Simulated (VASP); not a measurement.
Input of a VASP 6.6.1 run:

INCAR

```
ALGO = Normal ; EDIFF = 1E-6
ENCUT = 1000 ; GGA = RP
GGA_COMPAT = False ; ISIF = 2
ISMEAR = -1 ; LASPH = True
LCHARG = False ; LREAL = False
LWAVE = False ; NBANDS = 12
NELM = 120 ; NELMDL = -8
PREC = Accurate ; SIGMA = 0.01
```

KPOINTS

```
k-points
0
Gamma
  1 1 1
```

POSCAR

```
N
1.0
   12.0000000000      0.0000000000      0.0000000000
    0.0000000000     12.3000000000      0.0000000000
    0.0000000000      0.0000000000     12.6000000000
N
2
Direct
    0.5000000000      0.5000000000      0.4561031508
    0.5000000000      0.5000000000      0.5438968492
```

Potentials or basis: VASP PAW PBE potentials, release 64 (N_h).

Launch:

```console
$ cat potpaw_PBE.64/N_h/POTCAR > POTCAR
$ mpirun -np 1 vasp_gam > vasp.out
```

Task: Estimate the largest force.

Result: 0.035 eV/Å.

Task: Estimate the gap between the frontier levels.

Result: 8.23 eV.

Forces in eV/Å, atoms in the order of the input:
```
N    0.000  0.000 -0.035
N    0.000  0.000  0.035
```

Caveat: the PAW data sets were made with another functional, which shifts forces and pressure a little.

The RPBE single point behind this (2 atoms in its input) took 9.2 min of wall time on one MPI rank of Intel Xeon Platinum 8259CL (Skylake/Cascade Lake). The host was shared, so the time is rough.
